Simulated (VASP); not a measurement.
Al: single point with PBEsol+D3(BJ)

Al:

```xyz
1
Lattice="-1.6052 1.6052 1.6052 1.6052 -1.6052 1.6052 1.6052 1.6052 -1.6052" Properties=species:S:1:pos:R:3 pbc="T T T"
Al    0.0000    0.0000    0.0000
```

This isn't the form of Al at room conditions, which is fcc.

```yaml
Program: VASP 6.6.1
Task: single point
Functional: PBEsol
Dispersion: D3(BJ)
Potentials_or_basis: VASP PAW PBE potentials, release 64 (Al)
Cutoff: 500 eV
k_mesh: 17 × 17 × 17
Occupations: fermi-dirac, width 0.05 eV
Spin: no spin polarisation
```

```yaml
Pressure: -3.1 GPa
Band_gap_on_the_k_mesh: zero (an odd number of electrons rules out a gap without spin polarisation)
Dispersion_energy_per_atom: -0.317 eV
```

Levels at points of the mesh, in eV from the Fermi level:
| k point | band 1 | band 2 | band 3 | band 4 |
| --- | --- | --- | --- | --- |
| (0.00, 0.00, 0.00) | -11.13 | 13.21 | 13.21 | 13.21 |

Run time: 7.9 s on 1 thread of Intel Xeon 8481C (shared host), peak memory 0.14 GiB.

Caveat: the cell stands under tension; the PAW data sets were made with another functional, which shifts forces and pressure a little.
